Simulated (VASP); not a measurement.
# GaSe2 (F-43m) in VASP: single point with PBE

Aim: the single point of GaSe2 with PBE.

Program: VASP 6.6.1. These are calculated values, not measurements. Logs are shortened: lines on timing, memory, paths and dates and some standing lists are left out, and cuts for length are marked.

### 1 The cell of the first run

It takes space group F-43m (No. 216, cubic). The conventional cell has a = 7.118 Å, b = 7.118 Å, c = 7.118 Å, α = 90.00°, β = 90.00°, γ = 90.00°. Within 4.1 Å of Ga (site symmetry -43m) lie 10 Se at 3.08 to 3.56 Å. Within 4.1 Å of Se (site symmetry -43m) lie 4 Se at 3.08 Å and 6 Ga at 3.56 Å. Within 4.1 Å of Se (site symmetry -43m) lie 4 Ga at 3.08 Å and 4 Se at 3.08 Å.

The cell was generated, and may not be a known phase.

### 2 Single point, PBE

The input, INCAR:

```
PREC = Accurate
ENCUT = 500
EDIFF = 1E-6
ISMEAR = 0
SIGMA = 0.1
LREAL = False
LASPH = True
NELM = 120
ALGO = Normal
ISIF = 2
LWAVE = False
LCHARG = False
GGA = PE
NBANDS = 20
GGA_COMPAT = False
```

The input, KPOINTS:

```
regular mesh
0
Gamma
  4 4 4
```

The input, POSCAR:

```
GaSe2
1.0
    0.0000000000      3.5592161000      3.5592161000
    3.5592161000      0.0000000000      3.5592161000
    3.5592161000      3.5592161000      0.0000000000
Ga Se
1 2
Direct
    0.5000000000      0.5000000000      0.5000000000
    0.0000000000      0.0000000000      0.0000000000
    0.7500000000      0.7500000000      0.7500000000
```

Potentials or basis: VASP PAW PBE potentials, release 64 (Ga_d, Se).

Command:

```console
> cat potpaw_PBE.64/Ga_d/POTCAR potpaw_PBE.64/Se/POTCAR > POTCAR
> mpirun -np 1 vasp_std > vasp.out
```

OUTCAR:

```text
PREC = Accurate
   ENCUT = 500
   EDIFF = 1E-6
   ISMEAR = 0
   LREAL = False
   LASPH = True
   NELM = 120
   ISIF = 2
   GGA = PE

 ion  position               nearest neighbor table
   1  0.500  0.500  0.500-
   2  0.000  0.000  0.000-
   3  0.750  0.750  0.750-

  LATTYP: Found a face centered cubic cell.
 ALAT       =     7.1184322000

  Lattice vectors:

 A1 = (   0.0000000000,   3.5592161000,   3.5592161000)
 A2 = (   3.5592161000,   0.0000000000,   3.5592161000)
 A3 = (   3.5592161000,   3.5592161000,   0.0000000000)

Analysis of symmetry for initial positions (statically):
=====================================================================
 Subroutine PRICEL returns:
 Original cell was already a primitive cell.

 Routine SETGRP: Setting up the symmetry group for a
 face centered cubic supercell.

 Subroutine GETGRP returns: Found 24 space group operations
 (whereof 24 operations were pure point group operations)
 out of a pool of 48 trial point group operations.

The static configuration has the point symmetry T_d .

Analysis of symmetry for dynamics (positions and initial velocities):
=====================================================================
 Subroutine PRICEL returns:
 Original cell was already a primitive cell.

 Routine SETGRP: Setting up the symmetry group for a
 face centered cubic supercell.

 Subroutine GETGRP returns: Found 24 space group operations
 (whereof 24 operations were pure point group operations)
 out of a pool of 48 trial point group operations.

The dynamic configuration has the point symmetry T_d .

 Subroutine INISYM returns: Found 24 space group operations
 (whereof 24 operations are pure point group operations),
 and found     1 'primitive' translations

----------------------------------------------------------------------------------------

                                     Primitive cell

  volume of cell :      90.1764

  direct lattice vectors                    reciprocal lattice vectors
     0.000000000  3.559216100  3.559216100    -0.140480372  0.140480372  0.140480372
     3.559216100  0.000000000  3.559216100     0.140480372 -0.140480372  0.140480372
     3.559216100  3.559216100  0.000000000     0.140480372  0.140480372 -0.140480372

  length of vectors
     5.033491680  5.033491680  5.033491680     0.243319141  0.243319141  0.243319141

  position of ions in fractional coordinates (direct lattice)
     0.500000000  0.500000000  0.500000000
     0.000000000  0.000000000  0.000000000
     0.750000000  0.750000000  0.750000000

  ion indices of the primitive-cell ions
   primitive index   ion index
                 1           1
                 2           2
                 3           3

----------------------------------------------------------------------------------------

 KPOINTS: regular mesh

Automatic generation of k-mesh.
 Grid dimensions read from file:
 generate k-points for:    4    4    4

 Generating k-lattice:

  Cartesian coordinates                     Fractional coordinates (reciprocal lattice)
    -0.035120093  0.035120093  0.035120093     0.250000000  0.000000000  0.000000000
     0.035120093 -0.035120093  0.035120093     0.000000000  0.250000000  0.000000000
     0.035120093  0.035120093 -0.035120093     0.000000000  0.000000000  0.250000000

  Length of vectors
     0.060829785  0.060829785  0.060829785

  Shift w.r.t. Gamma in fractional coordinates (k-lattice)
     0.000000000  0.000000000  0.000000000

 Subroutine IBZKPT returns following result:
 ===========================================

 Found      8 irreducible k-points:

 Following reciprocal coordinates:
            Coordinates               Weight
  0.000000  0.000000  0.000000      1.000000
  0.250000  0.000000  0.000000      8.000000
  0.500000  0.000000  0.000000      4.000000
  0.250000  0.250000  0.000000      6.000000
  0.500000  0.250000  0.000000     24.000000
 -0.250000  0.250000  0.000000     12.000000
  0.500000  0.500000  0.000000      3.000000
 -0.250000  0.500000  0.250000      6.000000
   k-points           NKPTS =      8   k-points in BZ     NKDIM =      8   number of bands    NBANDS=     20
   number of dos      NEDOS =    301   number of ions     NIONS =      3
   total plane-waves  NPLWV =  64000
   dimension x,y,z NGX =    40 NGY =   40 NGZ =   40
   dimension x,y,z NGXF=    80 NGYF=   80 NGZF=   80
   ions per type =               1   2
   NGX,Y,Z   is equivalent  to a cutoff of  13.21, 13.21, 13.21 a.u.
   NGXF,Y,Z  is equivalent  to a cutoff of  26.42, 26.42, 26.42 a.u.
 SYSTEM =  unknown system
   PREC   = accura    normal or accurate (medium, high low for compatibility)
   ISTART =      0    job   : 0-new  1-cont  2-samecut
   ICHARG =      2    charge: 1-file 2-atom 10-const
   ISPIN  =      1    spin polarized calculation?
   LNONCOLLINEAR =      F non collinear calculations
   LSORBIT =      F    spin-orbit coupling
   LASPH  =      T    aspherical Exc in radial PAW
   ENCUT  =  500.0 eV  36.75 Ry    6.06 a.u.   9.18  9.18  9.18*2*pi/ulx,y,z
   NELM   =    120;   NELMIN=  2; NELMDL= -5     # of ELM steps
   EDIFF  = 0.1E-05   stopping-criterion for ELM
   LREAL  =      F    real-space projection
   EDIFFG = 0.1E-04   stopping-criterion for IOM
   NSW    =      0    number of steps for IOM
   IBRION =     -1    ionic relax: 0-MD 1-quasi-New 2-CG
   NFREE  =      0    steps in history (QN), initial steepest desc. (CG)
   ISIF   =      2    stress and relaxation
   ISYM   =      2    0-nonsym 1-usesym 2-fastsym
   POTIM  = 0.5000    time-step for ionic-motion
   TEBEG  =    0.0;   TEEND  =   0.0 temperature during run
   PSTRESS=    0.0 pullay stress
   NELECT =      25.0000    total number of electrons
   NUPDOWN=      -1.0000    fix difference up-down
   EMIN   =  10.00;   EMAX   =-10.00  energy-range for DOS
   EFERMI =   0.00;   METHOD = LEGACY
   ISMEAR =     0;   SIGMA  =   0.10  broadening in eV -4-tet -1-fermi 0-gaus
   EFERMI_NEDOS =   21; number of points for ismear=-14 and -15
   IALGO  =     38    algorithm
   IMIX   =      4    mixing-type and parameters
     AMIX     =   0.40;   BMIX     =  1.00
     AMIX_MAG =   1.60;   BMIX_MAG =  1.00
  volume/ion in A,a.u.               =      30.06       202.85
  Fermi-wavevector in a.u.,A,eV,Ry     =   1.067474  2.017233 15.503837  1.139500
  Thomas-Fermi vector in A             =   2.203091
   LORBIT       =      0    0 simple, 1 ext, 2 COOP (PROOUT), +10 PAW based schemes
   GGA     = PE    functional components
   LHFCALC =     F    Hartree Fock is set to
   AEXX    =    0.0000 exact exchange contribution
   IVDW    =     0    specifies the selected vdW correction
   LEPSILON=     F    determine dielectric tensor
   LRPA    =     F    only Hartree local field effects (RPA)
 non-spin polarized calculation
 Gauss-broadening in eV      SIGMA  =   0.10
  energy-cutoff  :      500.00
  volume of cell :       90.18
 maximum number of plane-waves:      2302
 NGX is ok and might be reduce to    40

 number of electron      25.0000005 magnetization

 Free energy of the ion-electron system (eV)
  ---------------------------------------------------
  ext. energy  EPLUGINS =         0.00000000
  ---------------------------------------------------
  free energy    TOTEN  =        -8.81712770 eV

  energy without entropy =       -8.80703860  energy(sigma->0) =       -8.81208315

 E-fermi :   1.8895     XC(G=0):  -8.5619

 val. band max:        1.7464853165   @ k =   0.2500   0.2500   0.0000
 cond. band min:       1.9117255947   @ k =   0.5000   0.5000   0.0000
 fundamental gap:      0.1652402781
 Fermi energy:         1.8895037217

 k-point     1 :       0.0000    0.0000    0.0000
  band No.  band energies     occupation
      1     -12.6586      2.00000
      2     -12.6586      2.00000
      3     -12.6586      2.00000
      4     -12.6514      2.00000
      5     -12.6514      2.00000
      6     -11.8316      2.00000
      7      -9.0673      2.00000
      8      -1.8809      2.00000
      9      -0.7745      2.00000
     10      -0.7745      2.00000
     11      -0.7745      2.00000
     12       0.6219      2.00000
     13       0.6219      2.00000
     14       0.6219      2.00000
     15       5.6501      0.00000
     16       5.6501      0.00000
     17       5.6501      0.00000
     18       8.2676      0.00000
     19       8.2676      0.00000
     20       9.0135      0.00000

 k-point     2 :       0.2500    0.0000    0.0000
  band No.  band energies     occupation
      1     -12.6684      2.00000
      2     -12.6578      2.00000
      3     -12.6578      2.00000
      4     -12.6516      2.00000
      5     -12.6516      2.00000
      6     -11.5746      2.00000
      7      -9.4038      2.00000
      8      -2.9063      2.00000
      9      -1.1315      2.00000
     10      -1.1315      2.00000
     11      -0.3598      2.00000
     12       1.0814      2.00000
     13       1.0814      2.00000
     14       2.0491      0.02402
     15       5.2259      0.00000
     16       5.2676      0.00000
     17       5.2676      0.00000
     18       9.6545      0.00000
     19       9.7818      0.00000
     20       9.7818      0.00000

 k-point     3 :       0.5000    0.0000    0.0000
  band No.  band energies     occupation
      1     -12.6760      2.00000
      2     -12.6572      2.00000
      3     -12.6572      2.00000
      4     -12.6515      2.00000
      5     -12.6515      2.00000
      6     -11.2101      2.00000
      7      -9.8444      2.00000
      8      -3.6067      2.00000
      9      -1.3636      2.00000
     10      -1.3636      2.00000
     11       0.7212      2.00000
     12       1.3314      2.00000
     13       1.3314      2.00000
     14       2.0558      0.01867
     15       5.3191      0.00000
     16       5.4334      0.00000
     17       5.4334      0.00000
     18       9.6801      0.00000
     19       9.6801      0.00000
     20       9.8841      0.00000

 k-point     4 :       0.2500    0.2500    0.0000
  band No.  band energies     occupation
      1     -12.6719      2.00000
      2     -12.6568      2.00000
      3     -12.6568      2.00000
      4     -12.6543      2.00000
      5     -12.6508      2.00000
      6     -11.4771      2.00000
      7      -9.5189      2.00000
      8      -2.7890      2.00000
      9      -1.6217      2.00000
     10      -1.6217      2.00000
     11      -0.3085      2.00000
     12       1.7465      1.95688
     13       1.7465      1.95688
     14       1.9238      0.62737
     15       4.0510      0.00000
     16       6.2783      0.00000
     17       6.2783      0.00000
     18       8.9564      0.00000
     19       9.4557      0.00000
     20       9.9601      0.00000

 k-point     5 :       0.5000    0.2500    0.0000
  band No.  band energies     occupation
      1     -12.6783      2.00000
      2     -12.6570      2.00000
      3     -12.6559      2.00000
      4     -12.6550      2.00000
      5     -12.6510      2.00000
      6     -11.0581      2.00000
      7      -9.9985      2.00000
      8      -3.6580      2.00000
      9      -1.7965      2.00000
     10      -1.2809      2.00000
     11       0.0653      2.00000
     12       1.2913      2.00000
     13       2.0731      0.00943
     14       2.7457      0.00000
     15       5.0555      0.00000
     16       5.7959      0.00000
     17       5.9665      0.00000
     18       9.1834      0.00000
     19      10.1979      0.00000
     20      11.0235      0.00000

 k-point     6 :      -0.2500    0.2500    0.0000
  band No.  band energies     occupation
      1     -12.6758      2.00000
      2     -12.6570      2.00000
      3     -12.6567      2.00000
      4     -12.6530      2.00000
      5     -12.6519      2.00000
      6     -11.2244      2.00000
      7      -9.8152      2.00000
      8      -3.6202      2.00000
      9      -1.4039      2.00000
     10      -1.0880      2.00000
     11      -0.2464      2.00000
     12       1.4723      2.00000
     13       1.5453      2.00000
     14       2.6737      0.00000
     15       4.8775      0.00000
     16       5.2465      0.00000
     17       6.1146      0.00000
     18       8.8504      0.00000
     19      10.3144      0.00000
     20      10.8317      0.00000

 k-point     7 :       0.5000    0.5000    0.0000
  band No.  band energies     occupation
      1     -12.6812      2.00000
      2     -12.6598      2.00000
      3     -12.6549      2.00000
      4     -12.6548      2.00000
      5     -12.6502      2.00000
      6     -10.8102      2.00000
      7     -10.2616      2.00000
      8      -3.3166      2.00000
      9      -2.1105      2.00000
     10      -2.1105      2.00000
     11      -0.0872      2.00000
     12       1.9117      0.75332
     13       2.6972      0.00000
     14       2.6972      0.00000
     15       5.4947      0.00000
     16       6.3534      0.00000
     17       6.3534      0.00000
     18       8.4753      0.00000
     19      10.7276      0.00000
     20      10.9629      0.00000

 k-point     8 :      -0.2500    0.5000    0.2500
  band No.  band energies     occupation
      1     -12.6801      2.00000
      2     -12.6577      2.00000
      3     -12.6563      2.00000
      4     -12.6546      2.00000
      5     -12.6512      2.00000
      6     -10.8084      2.00000
      7     -10.2586      2.00000
      8      -3.8203      2.00000
      9      -2.2820      2.00000
     10      -0.3397      2.00000
     11       0.0428      2.00000
     12       0.4269      2.00000
     13       2.4178      0.00000
     14       3.1251      0.00000
     15       5.2041      0.00000
     16       5.9875      0.00000
     17       6.0769      0.00000
     18       9.7735      0.00000
     19      10.2097      0.00000
     20      10.6650      0.00000

------------------------ aborting loop because EDIFF is reached ----------------------------------------

  FORCE on cell =-STRESS in cart. coord.  units (eV):
  Direction    XX          YY          ZZ          XY          YZ          ZX
  --------------------------------------------------------------------------------------
  -------------------------------------------------------------------------------------
  Total       -2.7220306     -2.7220306     -2.7220306      0.0000000      0.0000000     -0.0000000
  in kB      -48.3626976    -48.3626976    -48.3626976      0.0000000      0.0000000     -0.0000000
  external PRESSURE =     -48.3626976 kB  Pullay stress =       0.0000000 kB

 VOLUME and BASIS-vectors are now :
 -----------------------------------------------------------------------------
  energy-cutoff  :      500.00
  volume of cell :       90.18
      direct lattice vectors                 reciprocal lattice vectors
     0.000000000  3.559216100  3.559216100    -0.140480372  0.140480372  0.140480372
     3.559216100  0.000000000  3.559216100     0.140480372 -0.140480372  0.140480372
     3.559216100  3.559216100  0.000000000     0.140480372  0.140480372 -0.140480372

 POSITION                                       TOTAL-FORCE (eV/Angst)
 -----------------------------------------------------------------------------------
      3.55922      3.55922      3.55922        -0.000000     -0.000000      0.000000
      0.00000      0.00000      0.00000         0.000000      0.000000      0.000000
      5.33882      5.33882      5.33882        -0.000000     -0.000000     -0.000000
 -----------------------------------------------------------------------------------
    total drift:                                0.000000      0.000000      0.000000

  FREE ENERGIE OF THE ION-ELECTRON SYSTEM (eV)
  ---------------------------------------------------
  free  energy   TOTEN  =        -8.8171277002 eV

  energy  without entropy=       -8.8070385989  energy(sigma->0) =       -8.81208315
```

It took 31 s on 1 thread of Intel Xeon 8481C, shared host; peak memory 0.23 GiB.

What came out:

```yaml
Free_energy: -8.8171 eV
Pressure: -4.8 GPa
Band_gap_on_the_k_mesh: zero (an odd number of electrons rules out a gap without spin polarisation)
```

Caveat: the k points lie up to 0.38 Å⁻¹ apart, too coarse for converged energies and pressures of a metal; an odd number of electrons without spin polarisation forces a metal; a magnetic or distorted state may lie lower.

The gap in the log of VASP goes by the Fermi energy; the results here count the filled bands.